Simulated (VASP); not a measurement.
Here is a VASP 6.6.1 calculation.

INCAR

```
SYSTEM = Si
  PREC = Accurate
  ENCUT = 520
  EDIFF = 1E-7
  ISMEAR = 0
  SIGMA = 0.05
  LREAL = Auto
  LASPH = .True.
  NELM = 150
  ALGO = Normal
  ISIF = 2
  LWAVE = .False.
  LCHARG = .False.
  ISPIN = 2
  MAGMOM = 0 0 0 0 0 0 0 0 0 0 0 0 0 0 0 0 0 0 0 0 0 0 0 0 0 0 0 0 0 0 0 0 0 0 0 0 0 0 0 0 0 0 0 0 0 0 0 0 0 0 0 0 0 0 0 0 0 0 0 1 0 0 0
  LORBIT = 11
  GGA = PE
  IVDW = 12
  NELECT = 253.0
  NBANDS = 167
```

KPOINTS

```
Automatic mesh
0
Gamma
  1 1 1
  0 0 0
```

Contents of POSCAR:

```
Si
1.0
   10.8600000000      0.0000000000      0.0000000000
    0.0000000000     10.8600000000      0.0000000000
    0.0000000000      0.0000000000     10.8600000000
Si
63
Direct
    0.5005210068     -0.0026698383     -0.0026697192
    0.6244416300      0.1240743343      0.1240744350
    0.7496702689      0.2496884198     -0.0003298621
    0.8750210877      0.3749786289      0.1250213711
    0.7496702672     -0.0003297328      0.2496887277
    0.8750214774      0.1250214774      0.3749785226
   -0.0003115802     -0.0003297311     -0.0003298621
    0.1249786289      0.1250210877      0.1250213711
    0.2503297369      0.2503111710     -0.0003297369
    0.3755581126      0.3759253153      0.1240746847
    0.4994784381      0.5026696785     -0.0026696785
    0.6247565915      0.6252431075      0.1245240720
    0.7473301617      0.7505210068     -0.0026697192
    0.8740743343      0.8744416300      0.1240744350
    0.2503298621     -0.0003297311      0.2503115802
    0.3755587411      0.1240749163      0.3759250837
    0.5000004020      0.2500002737      0.2499997263
    0.6244416300      0.3759255650      0.3759256657
    0.7496702689      0.5003298621      0.2503115802
    0.8740749163      0.6255587411      0.3759250837
    0.4994787721     -0.0026695315      0.5026695315
    0.6247567528      0.1245239319      0.6252432472
    0.7496702672      0.2503112723      0.5003297328
    0.8740743343      0.3759255650      0.6255583700
    0.7473304685     -0.0026695315      0.7505212279
    0.8740749163      0.1240749163      0.8744412589
    0.0003111710      0.5003297369     -0.0003297369
    0.1259253153      0.6255581126      0.1240746847
    0.2526696785      0.7494784381     -0.0026696785
    0.3752431075      0.8747565915      0.1245240720
    0.0000001253      0.2500001253      0.2499998747
    0.1249786289      0.3749786289      0.3749789123
    0.2503297369      0.5003297369      0.2496888290
    0.3752433459      0.6252433459      0.3754759564
    0.5000000720      0.7500000720      0.2499999972
    0.6247567528      0.8747567528      0.3754760681
    0.0003112723     -0.0003297328      0.5003297328
    0.1259255650      0.1240743343      0.6255583700
    0.2503298621      0.2496884198      0.5003297311
    0.3752431075      0.3754759280      0.6252434085
    0.5005210068      0.5026697192      0.5026698383
    0.6172379570      0.6327621837      0.6327620430
    0.7473304685      0.7494787721      0.5026695315
    0.8745239319      0.8747567528      0.6252432472
    0.2526697192     -0.0026698383      0.7494789932
    0.3752433459      0.1245240436      0.8747566541
    0.5000000720      0.2500000028      0.7499999280
    0.6247565915      0.3754759280      0.8747568925
    0.7473301617      0.5026697192      0.7494789932
    0.8745240436      0.6252433459      0.8747566541
    0.0000002737      0.7500004020      0.2499997263
    0.1259255650      0.8744416300      0.3759256657
   -0.0003115802      0.5003298621      0.5003297311
    0.1254759280      0.6252431075      0.6252434085
    0.2526697192      0.7505210068      0.5026698383
    0.3827621837      0.8672379570      0.6327620430
    0.0000002737      0.2500002737      0.7499995980
    0.1259253153      0.3759253153      0.8744418874
    0.2526696785      0.5026696785      0.7505215619
    0.3827622226      0.6327622226      0.8672377774
    0.6172379570      0.8672379570      0.8672378163
    0.0000000028      0.7500000720      0.7499999280
    0.1254759280      0.8747565915      0.8747568925
```

Potentials or basis: VASP PAW PBE potentials, release 64 (Si).

The run is started by

```console
$ cat potpaw_PBE.64/Si/POTCAR > POTCAR
$ mpirun -np 1 vasp_gam > vasp.out
```

**Question.** Predict the site moments.

**Answer.** Si +0.02, +0.00, +0.01, -0.00, +0.16 (each value once) μB.

**Question.** Predict the dispersion energy per atom.

**Answer.** -0.317 eV.

**Question.** Predict the net moment.

**Answer.** 3.00 μB per cell.

**Question.** Estimate the largest force.

**Answer.** 0.029 eV/Å.

Forces on the atoms (eV/Å):
```
Si  -0.002 -0.018 -0.018
Si  -0.005  0.003  0.003
Si  -0.002  0.004 -0.002
Si   0.000  0.000  0.000
Si  -0.002 -0.002  0.004
Si   0.000  0.000  0.000
Si   0.004 -0.002 -0.002
Si   0.000  0.000  0.000
Si   0.002 -0.004 -0.002
Si   0.006 -0.003  0.003
Si   0.002  0.018 -0.018
Si  -0.004  0.004 -0.004
Si  -0.018 -0.002 -0.018
Si   0.003 -0.005  0.003
Si   0.002 -0.002 -0.004
Si   0.005  0.003 -0.003
Si   0.000  0.000  0.000
Si  -0.005 -0.003 -0.003
Si  -0.002  0.002 -0.004
Si   0.003  0.005 -0.003
Si   0.002 -0.018  0.018
Si  -0.004 -0.004  0.004
Si  -0.002 -0.004  0.002
Si   0.003 -0.003  0.005
Si  -0.018 -0.018 -0.002
Si   0.003  0.003 -0.005
Si  -0.004  0.002 -0.002
Si  -0.003  0.006  0.003
Si   0.018  0.002 -0.018
Si   0.004 -0.004 -0.004
Si   0.000  0.000  0.000
Si   0.000  0.000  0.000
Si   0.002  0.002  0.004
Si   0.004  0.004  0.004
Si   0.000  0.000  0.000
Si  -0.004 -0.004  0.004
Si  -0.004 -0.002  0.002
Si  -0.003  0.003  0.005
Si   0.002  0.004  0.002
Si   0.004  0.004  0.004
Si  -0.002  0.018  0.018
Si   0.017 -0.017 -0.017
Si  -0.018  0.002  0.018
Si  -0.004 -0.004  0.004
Si   0.018 -0.018  0.002
Si   0.004 -0.004 -0.004
Si   0.000  0.000  0.000
Si  -0.004  0.004 -0.004
Si  -0.018  0.018  0.002
Si  -0.004  0.004 -0.004
Si   0.000  0.000  0.000
Si  -0.003 -0.005 -0.003
Si   0.004  0.002  0.002
Si   0.004  0.004  0.004
Si   0.018 -0.002  0.018
Si  -0.017  0.017 -0.017
Si   0.000  0.000  0.000
Si  -0.003 -0.003 -0.006
Si   0.018  0.018 -0.002
Si  -0.017 -0.017  0.017
Si   0.017  0.017  0.017
Si   0.000  0.000  0.000
Si   0.004 -0.004 -0.004
```

Caveat: the k points lie up to 0.58 Å⁻¹ apart; the cell carries a net charge on a neutralising background, which shifts energy and pressure.

The PBE+D3(BJ) single point behind this (63 atoms in its input) took 26 min of wall time on one MPI rank of Intel Xeon 8259CL. The host was shared with other jobs.
